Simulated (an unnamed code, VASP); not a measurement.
# SiIrO in VASP and in the unnamed code

```
Si Ir O
1.0
     2.71752    0.00000    0.00000
     0.00000    3.77040    0.00000
    -0.54643    0.00000    3.75435
Si Ir O
1 1 1
Direct
  0.45595 0.50000 0.31376
  0.64012 0.00000 0.65702
  0.90393 0.50000 0.02921
```

Change from the starting cell: the structure that the rattled cell fell into.

Alike in both runs: task relaxation of cell and atoms; functional PBE; k mesh 6 × 4 × 4; occupations gaussian, width 0.1 eV; no spin polarisation.

```csv
,VASP,unnamed code
version,VASP 6.6.1,unnamed code
potentials or method,"VASP PAW PBE potentials, release 64 (Si, Ir_sv_GW, O), cutoff 600 eV","scalar-relativistic, plane waves, PAW"
valence electrons in the cell,27,27
```

|  | VASP | unnamed code | unnamed code less VASP |
| --- | --- | --- | --- |
| gap on the k mesh at the Fermi level, each at its own relaxed structure (eV) | none | none | - |
| relaxed volume (Å³/atom) | 13.81 | 14.02 | +0.205 |
| relaxed cell length with the largest relative difference (Å) | 4.683 | 4.850 | +0.1670 |

A gap of «none» marks a metal or a gap that the smearing closes.

The k mesh is coarse, so the values compare programs but aren't converged. Spin-orbit coupling is off throughout.

Time and hardware:

|  | VASP | unnamed code |
| --- | --- | --- |
| wall time | not given | 59 s |
| run on | 1 core | 1 thread |
| processor | Intel Xeon Platinum 8488C (Sapphire Rapids) | Arm Neoverse V1 |
| launch command | `mpirun -np 1 vasp_std > vasp.out` | `dft run input.yaml --threads 1 --pin off --max-ram 2048MiB --backend cpu --events-out ev --progress --plain --runs-dir out` |

Each time is that of a single run on a shared host, so it is rough. The unnamed code's time covers its whole relaxation, of 16 steps. The unnamed code was a development build.
